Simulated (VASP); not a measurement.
# HfF2 in VASP: single point with PBE+D3(BJ)

Aim: the single point of HfF2 with PBE+D3(BJ).

All numbers are computed with VASP 6.6.1; they aren't measurements. Logs are shortened: lines on timing, memory, paths and dates and some standing lists are left out, and cuts for length are marked.

## 1. The cell of the first run

The cell holds a slab with vacuum, 6 atoms: a = 2.938 Å, b = 2.938 Å, c = 44.723 Å, α = 90.00°, β = 90.00°, γ = 120.00°.

## 2. Single point, PBE+D3(BJ)

Contents of INCAR:

```
PREC     = Accurate       # precision mode
ENCUT    = 520            # plane-wave cutoff, eV
EDIFF    = 1E-6           # SCF threshold, eV
ISMEAR   = 0              # smearing method
SIGMA    = 0.1            # smearing width, eV
LREAL    = F              # projectors in reciprocal space
LASPH    = T              # aspherical terms in the spheres
NELM     = 120            # most SCF steps
ALGO     = Normal         # electronic algorithm
ISIF     = 2              # what is computed and relaxed
LWAVE    = F              # write WAVECAR
LCHARG   = T              # write CHGCAR
LDIPOL   = T            
IDIPOL   = 3            
DIPOL    = 0.5 0.5 0.500
GGA      = PE             # functional
IVDW     = 12             # dispersion correction
LELF     = T              # ELF
LVHAR    = T            
LVACPOTAV= T            
NBANDS   = 33             # bands
GGA_COMPAT= F            
NELMDL   = -8
```

Contents of KPOINTS:

```
regular mesh
0
Gamma
  18 18 1
```

Contents of POSCAR:

```
HfF2
1.0
    2.9384645549      0.0000000000      0.0000000000
   -1.4692322775      2.5447849527      0.0000000000
    0.0000000000      0.0000000000     44.7230413300
Hf F
2 4
Direct
    0.0000000000      0.0000000000      0.4384853451
    0.6666666667      0.3333333333      0.5615192325
    0.3333333333      0.6666666667      0.4722554216
    0.6666666667      0.3333333333      0.4046033525
    0.3333333333      0.6666666667      0.5954005515
    0.0000000000      0.0000000000      0.5277360969
```

Potentials or basis: VASP PAW PBE potentials, release 64 (Hf_pv, F).

The run is started by

```sh
> cat potpaw_PBE.64/Hf_pv/POTCAR potpaw_PBE.64/F/POTCAR > POTCAR
> mpirun -np 1 vasp_std > vasp.out
```

OUTCAR:

```text
PREC = Accurate
   ENCUT = 520
   EDIFF = 1E-6
   ISMEAR = 0
   LREAL = F
   LASPH = T
   NELM = 120
   ISIF = 2
   GGA = PE
   IVDW = 12
   NELMDL = -8
 IVDW          = 12

 ion  position               nearest neighbor table
   1  0.000  0.000  0.438-   3 2.27   3 2.27   3 2.27   4 2.27   4 2.27   4 2.27
   2  0.667  0.333  0.562-   6 2.27   6 2.27   6 2.27   5 2.27   5 2.27   5 2.27
   3  0.333  0.667  0.472-   1 2.27   1 2.27   1 2.27
   4  0.667  0.333  0.405-   1 2.27   1 2.27   1 2.27
   5  0.333  0.667  0.595-   2 2.27   2 2.27   2 2.27
   6  0.000  0.000  0.528-   2 2.27   2 2.27   2 2.27

  LATTYP: Found a hexagonal cell.
 ALAT       =     2.9384645549
 C/A-ratio  =    15.2198675514

  Lattice vectors:

 A1 = (   2.9384645549,   0.0000000000,   0.0000000000)
 A2 = (  -1.4692322775,   2.5447849527,   0.0000000000)
 A3 = (   0.0000000000,   0.0000000000,  44.7230413300)

Analysis of symmetry for initial positions (statically):
=====================================================================
 Subroutine PRICEL returns:
 Original cell was already a primitive cell.

 Routine SETGRP: Setting up the symmetry group for a
 hexagonal supercell.

 Subroutine GETGRP returns: Found  6 space group operations
 (whereof  6 operations were pure point group operations)
 out of a pool of 24 trial point group operations.

The static configuration has the point symmetry C_3v.

Analysis of symmetry for dynamics (positions and initial velocities):
=====================================================================
 Subroutine PRICEL returns:
 Original cell was already a primitive cell.

 Routine SETGRP: Setting up the symmetry group for a
 hexagonal supercell.

 Subroutine GETGRP returns: Found  6 space group operations
 (whereof  6 operations were pure point group operations)
 out of a pool of 24 trial point group operations.

The dynamic configuration has the point symmetry C_3v.

 Subroutine INISYM returns: Found  6 space group operations
 (whereof  6 operations are pure point group operations),
 and found     1 'primitive' translations

----------------------------------------------------------------------------------------

                                     Primitive cell

  volume of cell :     334.4282

  direct lattice vectors                    reciprocal lattice vectors
     2.938464555  0.000000000  0.000000000     0.340313787  0.196480256  0.000000000
    -1.469232277  2.544784953  0.000000000     0.000000000  0.392960513  0.000000000
     0.000000000  0.000000000 44.723041330     0.000000000  0.000000000  0.022359839

  length of vectors
     2.938464555  2.938464555 44.723041330     0.392960513  0.392960513  0.022359839

  position of ions in fractional coordinates (direct lattice)
     0.000000000  0.000000000  0.438485345
     0.666666667  0.333333333  0.561519232
     0.333333333  0.666666667  0.472255422
     0.666666667  0.333333333  0.404603352
     0.333333333  0.666666667  0.595400551
     0.000000000  0.000000000  0.527736097

  ion indices of the primitive-cell ions
   primitive index   ion index
                 1           1
                 2           2
                 3           3
                 4           4
                 5           5
                 6           6

----------------------------------------------------------------------------------------

 KPOINTS: regular mesh

Automatic generation of k-mesh.
 Grid dimensions read from file:
 generate k-points for:   18   18    1

 Generating k-lattice:

  Cartesian coordinates                     Fractional coordinates (reciprocal lattice)
     0.018906321  0.010915570  0.000000000     0.055555556  0.000000000  0.000000000
     0.000000000  0.021831140  0.000000000     0.000000000  0.055555556  0.000000000
     0.000000000  0.000000000  0.022359839     0.000000000  0.000000000  1.000000000

  Length of vectors
     0.021831140  0.021831140  0.022359839

  Shift w.r.t. Gamma in fractional coordinates (k-lattice)
     0.000000000  0.000000000  0.000000000

 Subroutine IBZKPT returns following result:
 ===========================================

 Found     37 irreducible k-points:

 Following reciprocal coordinates:
            Coordinates               Weight
  0.000000  0.000000  0.000000      1.000000
  0.055556 -0.000000  0.000000      6.000000
  0.111111 -0.000000  0.000000      6.000000
  0.166667 -0.000000  0.000000      6.000000
  0.222222 -0.000000  0.000000      6.000000
  0.277778 -0.000000  0.000000      6.000000
[... 16 lines left out ...]
  0.333333  0.111111  0.000000     12.000000
  0.388889  0.111111  0.000000     12.000000
 [... further k-points ...]
   k-points           NKPTS =     37   k-points in BZ     NKDIM =     37   number of bands    NBANDS=     33
   number of dos      NEDOS =    301   number of ions     NIONS =      6
   total plane-waves  NPLWV = 193536
   dimension x,y,z NGX =    24 NGY =   24 NGZ =  336
   dimension x,y,z NGXF=    48 NGYF=   48 NGZF=  672
   ions per type =               2   4
   NGX,Y,Z   is equivalent  to a cutoff of  13.58, 13.58, 12.49 a.u.
   NGXF,Y,Z  is equivalent  to a cutoff of  27.16, 27.16, 24.98 a.u.
 SYSTEM =  unknown system
   PREC   = accura    normal or accurate (medium, high low for compatibility)
   ISTART =      0    job   : 0-new  1-cont  2-samecut
   ICHARG =      2    charge: 1-file 2-atom 10-const
   ISPIN  =      1    spin polarized calculation?
   LNONCOLLINEAR =      F non collinear calculations
   LSORBIT =      F    spin-orbit coupling
   LASPH  =      T    aspherical Exc in radial PAW
   ENCUT  =  520.0 eV  38.22 Ry    6.18 a.u.   5.46  5.46 83.16*2*pi/ulx,y,z
   NELM   =    120;   NELMIN=  2; NELMDL= -8     # of ELM steps
   EDIFF  = 0.1E-05   stopping-criterion for ELM
   LREAL  =      F    real-space projection
   EDIFFG = 0.1E-04   stopping-criterion for IOM
   NSW    =      0    number of steps for IOM
   IBRION =     -1    ionic relax: 0-MD 1-quasi-New 2-CG
   NFREE  =      0    steps in history (QN), initial steepest desc. (CG)
   ISIF   =      2    stress and relaxation
   ISYM   =      2    0-nonsym 1-usesym 2-fastsym
   POTIM  = 0.5000    time-step for ionic-motion
   TEBEG  =    0.0;   TEEND  =   0.0 temperature during run
   PSTRESS=    0.0 pullay stress
   NELECT =      48.0000    total number of electrons
   NUPDOWN=      -1.0000    fix difference up-down
   EMIN   =  10.00;   EMAX   =-10.00  energy-range for DOS
   EFERMI =   0.00;   METHOD = LEGACY
   ISMEAR =     0;   SIGMA  =   0.10  broadening in eV -4-tet -1-fermi 0-gaus
   EFERMI_NEDOS =   21; number of points for ismear=-14 and -15
   IALGO  =     38    algorithm
   IMIX   =      4    mixing-type and parameters
     AMIX     =   0.40;   BMIX     =  1.00
     AMIX_MAG =   1.60;   BMIX_MAG =  1.00
  volume/ion in A,a.u.               =      55.74       376.14
  Fermi-wavevector in a.u.,A,eV,Ry     =   0.857145  1.619769  9.996167  0.734698
  Thomas-Fermi vector in A             =   1.974154
   LORBIT       =      0    0 simple, 1 ext, 2 COOP (PROOUT), +10 PAW based schemes
   GGA     = PE    functional components
   LHFCALC =     F    Hartree Fock is set to
   AEXX    =    0.0000 exact exchange contribution
   IVDW    =    12    specifies the selected vdW correction
   LEPSILON=     F    determine dielectric tensor
   LRPA    =     F    only Hartree local field effects (RPA)
 non-spin polarized calculation
 Gauss-broadening in eV      SIGMA  =   0.10
  energy-cutoff  :      520.00
  volume of cell :      334.43
 maximum number of plane-waves:      9183
 NGX is ok and might be reduce to    24
   NGX = 11   NGY = 11   NGZ =167

 dipolmoment           0.000000      0.000000      0.000004 electrons x Angstroem

 number of electron      47.9999999 magnetization

 dipolmoment           0.000000      0.000000     -0.000011 electrons x Angstroem

 Free energy of the ion-electron system (eV)
  ---------------------------------------------------
  ext. energy  EPLUGINS =         0.00000000
  ---------------------------------------------------
  free energy    TOTEN  =       -42.74996544 eV

  energy without entropy =      -42.74252580  energy(sigma->0) =      -42.74624562

 E-fermi :  -2.8244     XC(G=0):  -2.7492

 val. band max:       -2.8439445275   @ k =   0.1667   0.1111   0.0000
 cond. band min:      -2.8210301785   @ k =   0.1667   0.1111   0.0000
 fundamental gap:      0.0229143490
 Fermi energy:        -2.8243728209

 k-point     1 :       0.0000    0.0000    0.0000
  band No.  band energies     occupation
      1     -34.9875      2.00000
      2     -34.9851      2.00000
      3     -33.9068      2.00000
      4     -33.9068      2.00000
      5     -33.9066      2.00000
      6     -33.9066      2.00000
[... 25 lines left out ...]
     32       1.8001      0.00000
     33       1.8473      0.00000

 k-point     2 :       0.0556   -0.0000    0.0000
  band No.  band energies     occupation
      1     -34.9751      2.00000
      2     -34.9728      2.00000
      3     -33.9559      2.00000
      4     -33.9556      2.00000
      5     -33.9159      2.00000
      6     -33.9157      2.00000
[... 25 lines left out ...]
     32       1.4853      0.00000
     33       2.0155      0.00000
[... 754 lines left out ...]
     32       1.9507      0.00000
     33       4.0910      0.00000

 k-point    24 :       0.3889    0.1111    0.0000
  band No.  band energies     occupation
      1     -35.2290      2.00000
      2     -35.2287      2.00000
      3     -34.5442      2.00000
      4     -34.5433      2.00000
      5     -34.3037      2.00000
      6     -34.3035      2.00000
[... 25 lines left out ...]
     32       2.1010      0.00000
     33       5.0929      0.00000

 [... further k-points ...]

------------------------ aborting loop because EDIFF is reached ----------------------------------------

 Edisp (eV)   -0.80827

 E8    (eV) :    -0.3646

  FORCE on cell =-STRESS in cart. coord.  units (eV):
  Direction    XX          YY          ZZ          XY          YZ          ZX
  --------------------------------------------------------------------------------------
  -------------------------------------------------------------------------------------
  Total      -0.87913    -0.87913    -1.15687     0.00000     0.00000     0.00000
  in kB      -4.21174    -4.21174    -5.54232     0.00000     0.00000     0.00000
  external pressure =       -4.66 kB  Pullay stress =        0.00 kB

 VOLUME and BASIS-vectors are now :
 -----------------------------------------------------------------------------
  energy-cutoff  :      520.00
  volume of cell :      334.43
      direct lattice vectors                 reciprocal lattice vectors
     2.938464555  0.000000000  0.000000000     0.340313787  0.196480256  0.000000000
    -1.469232277  2.544784953  0.000000000     0.000000000  0.392960513  0.000000000
     0.000000000  0.000000000 44.723041330     0.000000000  0.000000000  0.022359839

 POSITION                                       TOTAL-FORCE (eV/Angst)
 -----------------------------------------------------------------------------------
      0.00000      0.00000     19.61040        -0.000000      0.000000      0.001590
      1.46923      0.84826     25.11285         0.000000     -0.000000     -0.001323
     -0.00000      1.69652     21.12070         0.000000      0.000000     -0.162171
      1.46923      0.84826     18.09509        -0.000000      0.000000      0.159950
     -0.00000      1.69652     26.62812         0.000000     -0.000000     -0.159965
      0.00000      0.00000     23.60196         0.000000     -0.000000      0.161919
 -----------------------------------------------------------------------------------
    total drift:                                0.000000     -0.000000      0.000047

  FREE ENERGIE OF THE ION-ELECTRON SYSTEM (eV)
  ---------------------------------------------------
  free  energy   TOTEN  =       -43.5582381027 eV

  energy  without entropy=      -43.5507984668  energy(sigma->0) =      -43.55451828

 vacuum level on the upper side and lower side of the slab         2.216         2.217
```

Wall time 19 min (1 thread of Oxide Virtual Turin-like, shared host); peak memory 0.61 GiB.

Results:

- Free energy: -43.5582 eV
- Largest force: 0.162 eV/Å
- Band gap on the k mesh: zero (bands 24 and 25 overlap by 1.09 eV)
- Dispersion energy per atom: -0.135 eV

Forces on the atoms (eV/Å):
```
Hf   0.000  0.000  0.002
Hf   0.000  0.000 -0.001
F    0.000  0.000 -0.162
F    0.000  0.000  0.160
F    0.000  0.000 -0.160
F    0.000  0.000  0.162
```

Caveat: spin-orbit coupling is left out, which moves the levels of the heavy elements.

The gap in the log of VASP goes by the Fermi energy; the results here count the filled bands.